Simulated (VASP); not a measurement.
# Sn5As3 (P4/mmm) in VASP: further runs

The runs below take Sn5As3 through single point, with PBE.

Everything below comes from runs of VASP 6.6.1. Logs are shortened: lines on timing, memory, paths and dates and some standing lists are left out, and cuts for length are marked.

**1. The cell of the first run**

The structure is tetragonal, space group P4/mmm (No. 123). Conventional cell: a = 3.812 Å, b = 3.812 Å, c = 13.737 Å, α = 90.00°, β = 90.00°, γ = 90.00°. Sn (site symmetry 4mm) has 4 As at 2.95 Å and 9 Sn at 3.23 to 3.81 Å within 3.9 Å. Sn (site symmetry 4mm) has 8 As at 3.11 to 3.38 Å and 6 Sn at 3.12 to 3.81 Å within 4.1 Å. Within 4.3 Å of Sn (site symmetry 4/mmm) lie 2 As at 3.27 Å and 12 Sn at 3.40 to 3.81 Å. As (site symmetry 4mm) has 9 Sn at 2.95 to 3.38 Å and 5 As at 3.60 to 3.81 Å within 3.9 Å. Within 4.1 Å of As (site symmetry 4/mmm) lie 8 Sn at 3.11 Å and 6 As at 3.60 to 3.81 Å.

The cell was generated, and may not be a known phase.

**2. Single point, PBE**

The input, INCAR:

```
ALGO = Normal
EDIFF = 1E-6
ENCUT = 500
GGA = PE
GGA_COMPAT = F
ISIF = 2
ISMEAR = 0
LASPH = T
LCHARG = T
LELF = T
LREAL = F
LVHAR = T
LWAVE = F
NBANDS = 52
NELM = 120
PREC = Accurate
SIGMA = 0.1
```

The input, KPOINTS:

```
k-points
0
Gamma
  4 4 2
```

The input, POSCAR:

```
Sn5As3
1.0
    3.8118535237      0.0000000000      0.0000000000
    0.0000000000      3.8118535237      0.0000000000
    0.0000000000      0.0000000000     13.7372392691
Sn As
5 3
Direct
    0.0000000000      0.0000000000      0.8486274574
    0.0000000000      0.0000000000      0.1513725426
    0.0000000000      0.0000000000      0.3865504430
    0.0000000000      0.0000000000      0.6134495570
    0.5000000000      0.5000000000      0.0000000000
    0.5000000000      0.5000000000      0.2377848075
    0.5000000000      0.5000000000      0.5000000000
    0.5000000000      0.5000000000      0.7622151925
```

Potentials or basis: VASP PAW PBE potentials, release 64 (Sn_d, As).

Run with:

```bash
cat potpaw_PBE.64/Sn_d/POTCAR potpaw_PBE.64/As/POTCAR > POTCAR
mpirun -np 1 vasp_std > vasp.out
```

OUTCAR:

```text
EDIFF = 1E-6
   ENCUT = 500
   GGA = PE
   ISIF = 2
   ISMEAR = 0
   LASPH = T
   LREAL = F
   NELM = 120
   PREC = Accurate

 ion  position               nearest neighbor table
   1  0.000  0.000  0.849-   8 2.95   8 2.95   8 2.95   8 2.95   4 3.23   5 3.40   5 3.40   5 3.40
                             5 3.40
   2  0.000  0.000  0.151-   6 2.95   6 2.95   6 2.95   6 2.95   3 3.23   5 3.40   5 3.40   5 3.40
                             5 3.40
   3  0.000  0.000  0.387-   7 3.11   7 3.11   7 3.11   7 3.11   4 3.12   2 3.23
   4  0.000  0.000  0.613-   7 3.11   7 3.11   7 3.11   7 3.11   3 3.12   1 3.23
   5  0.500  0.500  0.000-   6 3.27   8 3.27   1 3.40   2 3.40   1 3.40   2 3.40   1 3.40   2 3.40
                             1 3.40   2 3.40
   6  0.500  0.500  0.238-   2 2.95   2 2.95   2 2.95   2 2.95   5 3.27
   7  0.500  0.500  0.500-   3 3.11   4 3.11   3 3.11   4 3.11   3 3.11   4 3.11   3 3.11   4 3.11

   8  0.500  0.500  0.762-   1 2.95   1 2.95   1 2.95   1 2.95   5 3.27

  LATTYP: Found a simple tetragonal cell.
 ALAT       =     3.8118535237
 C/A-ratio  =     3.6038213913

  Lattice vectors:

 A1 = (   3.8118535237,   0.0000000000,   0.0000000000)
 A2 = (   0.0000000000,   3.8118535237,   0.0000000000)
 A3 = (   0.0000000000,   0.0000000000,  13.7372392691)

Analysis of symmetry for initial positions (statically):
=====================================================================
 Subroutine PRICEL returns:
 Original cell was already a primitive cell.

 Routine SETGRP: Setting up the symmetry group for a
 simple tetragonal supercell.

 Subroutine GETGRP returns: Found 16 space group operations
 (whereof 16 operations were pure point group operations)
 out of a pool of 16 trial point group operations.

The static configuration has the point symmetry D_4h.

Analysis of symmetry for dynamics (positions and initial velocities):
=====================================================================
 Subroutine PRICEL returns:
 Original cell was already a primitive cell.

 Routine SETGRP: Setting up the symmetry group for a
 simple tetragonal supercell.

 Subroutine GETGRP returns: Found 16 space group operations
 (whereof 16 operations were pure point group operations)
 out of a pool of 16 trial point group operations.

The dynamic configuration has the point symmetry D_4h.

 Subroutine INISYM returns: Found 16 space group operations
 (whereof 16 operations are pure point group operations),
 and found     1 'primitive' translations

----------------------------------------------------------------------------------------

                                     Primitive cell

  volume of cell :     199.6052

  direct lattice vectors                    reciprocal lattice vectors
     3.811853524  0.000000000  0.000000000     0.262339566  0.000000000  0.000000000
     0.000000000  3.811853524  0.000000000     0.000000000  0.262339566  0.000000000
     0.000000000  0.000000000 13.737239269     0.000000000  0.000000000  0.072794830

  length of vectors
     3.811853524  3.811853524 13.737239269     0.262339566  0.262339566  0.072794830

  position of ions in fractional coordinates (direct lattice)
     0.000000000  0.000000000  0.848627457
     0.000000000  0.000000000  0.151372543
     0.000000000  0.000000000  0.386550443
     0.000000000  0.000000000  0.613449557
     0.500000000  0.500000000  0.000000000
     0.500000000  0.500000000  0.237784807
     0.500000000  0.500000000  0.500000000
     0.500000000  0.500000000  0.762215193

  ion indices of the primitive-cell ions
   primitive index   ion index
                 1           1
                 2           2
                 3           3
                 4           4
                 5           5
                 6           6
                 7           7
                 8           8

----------------------------------------------------------------------------------------

 KPOINTS: k-points

Automatic generation of k-mesh.
 Grid dimensions read from file:
 generate k-points for:    4    4    2

 Generating k-lattice:

  Cartesian coordinates                     Fractional coordinates (reciprocal lattice)
     0.065584892  0.000000000  0.000000000     0.250000000  0.000000000  0.000000000
     0.000000000  0.065584892  0.000000000     0.000000000  0.250000000  0.000000000
     0.000000000  0.000000000  0.036397415     0.000000000  0.000000000  0.500000000

  Length of vectors
     0.065584892  0.065584892  0.036397415

  Shift w.r.t. Gamma in fractional coordinates (k-lattice)
     0.000000000  0.000000000  0.000000000

 Subroutine IBZKPT returns following result:
 ===========================================

 Found     12 irreducible k-points:

 Following reciprocal coordinates:
            Coordinates               Weight
  0.000000  0.000000  0.000000      1.000000
  0.250000  0.000000  0.000000      4.000000
  0.500000  0.000000  0.000000      2.000000
  0.250000  0.250000  0.000000      4.000000
  0.500000  0.250000  0.000000      4.000000
  0.500000  0.500000  0.000000      1.000000
  0.000000  0.000000  0.500000      1.000000
  0.250000  0.000000  0.500000      4.000000
  0.500000  0.000000  0.500000      2.000000
  0.250000  0.250000  0.500000      4.000000
  0.500000  0.250000  0.500000      4.000000
  0.500000  0.500000  0.500000      1.000000
   k-points           NKPTS =     12   k-points in BZ     NKDIM =     12   number of bands    NBANDS=     52
   number of dos      NEDOS =    301   number of ions     NIONS =      8
   total plane-waves  NPLWV =  78400
   dimension x,y,z NGX =    28 NGY =   28 NGZ =  100
   dimension x,y,z NGXF=    56 NGYF=   56 NGZF=  200
   ions per type =               5   3
   NGX,Y,Z   is equivalent  to a cutoff of  12.21, 12.21, 12.10 a.u.
   NGXF,Y,Z  is equivalent  to a cutoff of  24.42, 24.42, 24.20 a.u.
 SYSTEM =  unknown system
   PREC   = accura    normal or accurate (medium, high low for compatibility)
   ISTART =      0    job   : 0-new  1-cont  2-samecut
   ICHARG =      2    charge: 1-file 2-atom 10-const
   ISPIN  =      1    spin polarized calculation?
   LNONCOLLINEAR =      F non collinear calculations
   LSORBIT =      F    spin-orbit coupling
   LASPH  =      T    aspherical Exc in radial PAW
   ENCUT  =  500.0 eV  36.75 Ry    6.06 a.u.   6.95  6.95 25.05*2*pi/ulx,y,z
   NELM   =    120;   NELMIN=  2; NELMDL= -5     # of ELM steps
   EDIFF  = 0.1E-05   stopping-criterion for ELM
   LREAL  =      F    real-space projection
   EDIFFG = 0.1E-04   stopping-criterion for IOM
   NSW    =      0    number of steps for IOM
   IBRION =     -1    ionic relax: 0-MD 1-quasi-New 2-CG
   NFREE  =      0    steps in history (QN), initial steepest desc. (CG)
   ISIF   =      2    stress and relaxation
   ISYM   =      2    0-nonsym 1-usesym 2-fastsym
   POTIM  = 0.5000    time-step for ionic-motion
   TEBEG  =    0.0;   TEEND  =   0.0 temperature during run
   PSTRESS=    0.0 pullay stress
   NELECT =      85.0000    total number of electrons
   NUPDOWN=      -1.0000    fix difference up-down
   EMIN   =  10.00;   EMAX   =-10.00  energy-range for DOS
   EFERMI =   0.00;   METHOD = LEGACY
   ISMEAR =     0;   SIGMA  =   0.10  broadening in eV -4-tet -1-fermi 0-gaus
   EFERMI_NEDOS =   21; number of points for ismear=-14 and -15
   IALGO  =     38    algorithm
   IMIX   =      4    mixing-type and parameters
     AMIX     =   0.40;   BMIX     =  1.00
     AMIX_MAG =   1.60;   BMIX_MAG =  1.00
  volume/ion in A,a.u.               =      24.95       168.38
  Fermi-wavevector in a.u.,A,eV,Ry     =   1.231659  2.327498 20.639822  1.516984
  Thomas-Fermi vector in A             =   2.366460
   LORBIT       =      0    0 simple, 1 ext, 2 COOP (PROOUT), +10 PAW based schemes
   GGA     = PE    functional components
   LHFCALC =     F    Hartree Fock is set to
   AEXX    =    0.0000 exact exchange contribution
   IVDW    =     0    specifies the selected vdW correction
   LEPSILON=     F    determine dielectric tensor
   LRPA    =     F    only Hartree local field effects (RPA)
 non-spin polarized calculation
 Gauss-broadening in eV      SIGMA  =   0.10
  energy-cutoff  :      500.00
  volume of cell :      199.61
 maximum number of plane-waves:      5094
 NGX is ok and might be reduce to    28

 number of electron      84.9999998 magnetization

 Free energy of the ion-electron system (eV)
  ---------------------------------------------------
  ext. energy  EPLUGINS =         0.00000000
  ---------------------------------------------------
  free energy    TOTEN  =       -31.93107466 eV

  energy without entropy =      -31.89039255  energy(sigma->0) =      -31.91073360

 E-fermi :   7.0956     XC(G=0): -10.2945

 val. band max:        7.0740614371   @ k =   0.5000   0.5000   0.5000
 cond. band min:       7.0956665097   @ k =   0.5000   0.2500   0.5000
 fundamental gap:      0.0216050726
 Fermi energy:         7.0955806923

 k-point     1 :       0.0000    0.0000    0.0000
  band No.  band energies     occupation
      1     -14.5451      2.00000
      2     -14.4842      2.00000
      3     -14.4832      2.00000
      4     -14.4821      2.00000
      5     -14.4821      2.00000
      6     -14.4580      2.00000
[... 44 lines left out ...]
     51      11.1469      0.00000
     52      11.4145      0.00000

 k-point     2 :       0.2500    0.0000    0.0000
  band No.  band energies     occupation
      1     -14.5384      2.00000
      2     -14.4849      2.00000
      3     -14.4812      2.00000
      4     -14.4786      2.00000
      5     -14.4674      2.00000
      6     -14.4594      2.00000
[... 44 lines left out ...]
     51      11.0938      0.00000
     52      11.1907      0.00000
[... 493 lines left out ...]
     51       9.8547      0.00000
     52      10.3018      0.00000

 k-point    12 :       0.5000    0.5000    0.5000
  band No.  band energies     occupation
      1     -14.5194      2.00000
      2     -14.5120      2.00000
      3     -14.5120      2.00000
      4     -14.4739      2.00000
      5     -14.4709      2.00000
      6     -14.4567      2.00000
[... 44 lines left out ...]
     51       9.7561      0.00000
     52      10.4753      0.00000

------------------------ aborting loop because EDIFF is reached ----------------------------------------

  FORCE on cell =-STRESS in cart. coord.  units (eV):
  Direction    XX          YY          ZZ          XY          YZ          ZX
  --------------------------------------------------------------------------------------
  -------------------------------------------------------------------------------------
  Total       -0.2144300     -0.2144300      2.0718174      0.0000000      0.0000000      0.0000000
  in kB       -1.7211719     -1.7211719     16.6299209      0.0000000      0.0000000      0.0000000
  external PRESSURE =       4.3958590 kB  Pullay stress =       0.0000000 kB

 VOLUME and BASIS-vectors are now :
 -----------------------------------------------------------------------------
  energy-cutoff  :      500.00
  volume of cell :      199.61
      direct lattice vectors                 reciprocal lattice vectors
     3.811853524  0.000000000  0.000000000     0.262339566  0.000000000  0.000000000
     0.000000000  3.811853524  0.000000000     0.000000000  0.262339566  0.000000000
     0.000000000  0.000000000 13.737239269     0.000000000  0.000000000  0.072794830

 POSITION                                       TOTAL-FORCE (eV/Angst)
 -----------------------------------------------------------------------------------
      0.00000      0.00000     11.65780         0.000000     -0.000000      0.155075
      0.00000      0.00000      2.07944        -0.000000     -0.000000     -0.155075
      0.00000      0.00000      5.31014        -0.000000      0.000000      0.026959
      0.00000      0.00000      8.42710        -0.000000      0.000000     -0.026959
      1.90593      1.90593      0.00000        -0.000000      0.000000      0.000000
      1.90593      1.90593      3.26651        -0.000000     -0.000000      0.045039
      1.90593      1.90593      6.86862        -0.000000      0.000000      0.000000
      1.90593      1.90593     10.47073         0.000000     -0.000000     -0.045039
 -----------------------------------------------------------------------------------
    total drift:                               -0.000000      0.000000      0.000000

  FREE ENERGIE OF THE ION-ELECTRON SYSTEM (eV)
  ---------------------------------------------------
  free  energy   TOTEN  =       -31.9310746563 eV

  energy  without entropy=      -31.8903925467  energy(sigma->0) =      -31.91073360
```

It took 2.9 min on 1 thread of Intel Xeon (Emerald Rapids), shared host; peak memory 0.31 GiB.

Results:

- Free energy: -31.9311 eV
- Pressure: 0.4 GPa
- Largest force: 0.155 eV/Å
- Band gap on the k mesh: zero (an odd number of electrons rules out a gap without spin polarisation)

Forces in eV/Å, atoms in the order of the input:
```
Sn   0.000  0.000  0.155
Sn   0.000  0.000 -0.155
Sn   0.000  0.000  0.027
Sn   0.000  0.000 -0.027
Sn   0.000  0.000  0.000
As   0.000  0.000  0.045
As   0.000  0.000  0.000
As   0.000  0.000 -0.045
```

Stress tensor (GPa, compression positive):
```
-0.17  0.00  0.00
 0.00 -0.17  0.00
 0.00  0.00  1.66
```

Caveat: the k points lie up to 0.41 Å⁻¹ apart, too coarse for converged energies and pressures of a metal; spin-orbit coupling is left out, which moves the levels of the heavy elements.

(Continued in part 2 of 2.)

The gap in the log of VASP goes by the Fermi energy; the results here count the filled bands.